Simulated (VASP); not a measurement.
LiTc12 (a cell with a defect): single point with PBEsol

LiTc12 (a cell with a defect):

```
CELL_PARAMETERS angstrom
5.48000 0.00000 0.00000
-4.11000 7.11873 0.00000
0.00000 0.00000 4.39496
ATOMIC_POSITIONS crystal
Tc 0.01176 0.99160 0.96410
Tc 0.19313 0.23307 0.53413
Tc 0.01809 0.35534 0.97774
Tc 0.15986 0.55291 0.50004
Tc 0.99465 0.66343 0.98789
Tc 0.16589 0.88875 0.49046
Tc 0.47343 0.98945 0.96672
Tc 0.65501 0.23114 0.53724
Tc 0.50092 0.33387 0.01064
Tc 0.67217 0.55921 0.51307
Tc 0.50695 0.66975 0.00096
Tc 0.64882 0.86734 0.52337
Li 0.83303 0.11134 0.25051
```

- Program: VASP 6.6.1
- Task: single point
- Functional: PBEsol
- Potentials or basis: VASP PAW PBE potentials, release 64 (Tc_pv, Li_sv)
- Cutoff: 520 eV
- k mesh: 4 × 3 × 4
- Occupations: gaussian, width 0.05 eV
- Spin: no spin polarisation
- Dipole correction: no
- Further INCAR settings: ALGO = Normal; EDIFF = 1e-07; NBANDS = 92

```json
{
 "Largest force": "0.063 eV/Å",
 "Band gap on the k mesh": "zero (an odd number of electrons rules out a gap without spin polarisation)"
}
```

Forces in eV/Å, atoms in the order of the input:
```
Tc   0.027 -0.023 -0.041
Tc   0.034  0.017  0.042
Tc   0.001  0.047 -0.042
Tc   0.014  0.010  0.014
Tc  -0.002 -0.004 -0.006
Tc   0.000 -0.001  0.021
Tc  -0.033 -0.016 -0.040
Tc  -0.031  0.024  0.040
Tc  -0.003  0.004 -0.022
Tc  -0.001  0.003  0.007
Tc  -0.012 -0.011 -0.012
Tc   0.002 -0.048  0.041
Li   0.003  0.000  0.000
```

Levels at points of the mesh, in eV from the Fermi level:
```csv
k point,band 77,band 78,band 79,band 80,band 81,band 82
"(0.00, 0.00, 0.00)",-0.68,-0.63,-0.42,-0.12,-0.04,1.12
"(0.50, 0.00, 0.00)",-0.47,-0.41,-0.34,-0.01,0.00,0.25
"(0.00, 0.00, 0.50)",-0.07,0.10,0.12,0.18,0.27,0.55
"(0.50, 0.00, 0.50)",-0.65,-0.44,-0.42,-0.20,-0.08,0.03
```

Wall time 14 min on 1 thread of Intel Xeon 8481C, with other jobs on the host, peak memory 0.46 GiB.

Caveat: the PAW data sets were made with another functional, which shifts forces and pressure a little.
